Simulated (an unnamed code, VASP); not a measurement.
# Two plane-wave programs on Ir

File POSCAR:

```
Ir
1.0
    0.0000000000      2.0156850000      1.8717075000
    2.0156850000      0.0000000000      1.8717075000
    2.0156850000      2.0156850000      0.0000000000
Ir
1
Direct
    0.0000000000      0.0000000000      0.0000000000
```

Contents of INCAR.step1:

```
SYSTEM = Ir
PREC     = Accurate       ! precision mode
ENCUT    = 520            ! plane-wave cutoff, eV
ISMEAR   = 0              ! smearing method
SIGMA    = 0.15           ! smearing width, eV
LREAL    = .FALSE.        ! projectors in reciprocal space
LASPH    = .TRUE.         ! aspherical terms in the spheres
NELM     = 100            ! most SCF steps
NBANDS   = 10             ! bands
GGA      = PE             ! functional
ALGO     = Normal         ! electronic algorithm
EDIFF    = 1E-4           ! SCF threshold, eV
LWAVE    = .TRUE.         ! write WAVECAR
LCHARG   = .FALSE.        ! write CHGCAR
```

The input INCAR.step2:

```
SYSTEM = Ir
PREC     = Accurate       ! precision mode
ENCUT    = 520            ! plane-wave cutoff, eV
EDIFF    = 1E-7           ! SCF threshold, eV
ISMEAR   = 0              ! smearing method
SIGMA    = 0.15           ! smearing width, eV
LREAL    = .FALSE.        ! projectors in reciprocal space
LASPH    = .TRUE.         ! aspherical terms in the spheres
NELM     = 100            ! most SCF steps
ALGO     = Normal         ! electronic algorithm
ISIF     = 2              ! what is computed and relaxed
LWAVE    = .FALSE.        ! write WAVECAR
LCHARG   = .TRUE.         ! write CHGCAR
METAGGA  = R2SCAN         ! meta-GGA
LMIXTAU  = .TRUE.       
LELF     = .TRUE.         ! ELF
LVHAR    = .TRUE.       
NBANDS   = 10             ! bands
ISTART   = 1
```

The input KPOINTS:

```
regular mesh
0
G
  22 22 22
  0 0 0
```

Input for the unnamed code:

```yaml
crystal:
  lattice:
    - [0.0, 2.015685, 1.8717075]
    - [2.015685, 0.0, 1.8717075]
    - [2.015685, 2.015685, 0.0]
  atoms:
    - { symbol: Ir, position: [0.0, 0.0, 0.0] }
basis:
  ecutwfc: 500
kpoints:
  mp_grid: { grid: [22, 22, 22] }
hamiltonian:
  xc: r2scan
scf:
  occupations: { method: gaussian, width: 0.15 }
output:
  forces: true
  stress: true
  eigenvalues: true
```

Change from the starting cell: strain +0.050 along x and y, -0.025 along z, atoms carried along.

Alike in both runs: task single point; functional r2SCAN; k mesh 22 × 22 × 22; occupations gaussian, width 0.15 eV; no spin polarisation.

|  | VASP | unnamed code |
| --- | --- | --- |
| version | VASP 6.6.1 | unnamed code |
| potentials or method | VASP PAW PBE potentials, release 64 (Ir) | scalar-relativistic, plane waves, PAW |
| plane-wave cutoff (eV) | 520 | 500 |
| valence electrons in the cell | 9 | 17 |

```tsv
	VASP	unnamed code	unnamed code less VASP
gap on the k mesh at the Fermi level (eV)	none	none	-
pressure (GPa)	-18.8	-20.6	-1.77
traceless stress, the component that is largest in VASP (GPa)	14.61	14.64	+0.029
```

VASP's potentials were made for PBE, not for r2SCAN. A gap of «none» marks a metal or a gap that the smearing closes. VASP's potentials hold 9 valence electrons a cell and the unnamed code's 17, so a difference there can come from the potentials and not from the codes.

Spin-orbit coupling is off throughout.

Cost of the runs:

- unnamed code: 14 s of wall time on 1 thread of an AMD EPYC 7R43 (Zen 3), started by `dft run input.yaml --threads 1 --pin off --max-ram 2560MiB --backend cpu --events-out ev --progress --plain --runs-dir out`.

Each time is that of a single run on a host shared with other jobs, which can slow it. A time includes anything else that the run computed. The unnamed code was a development build.
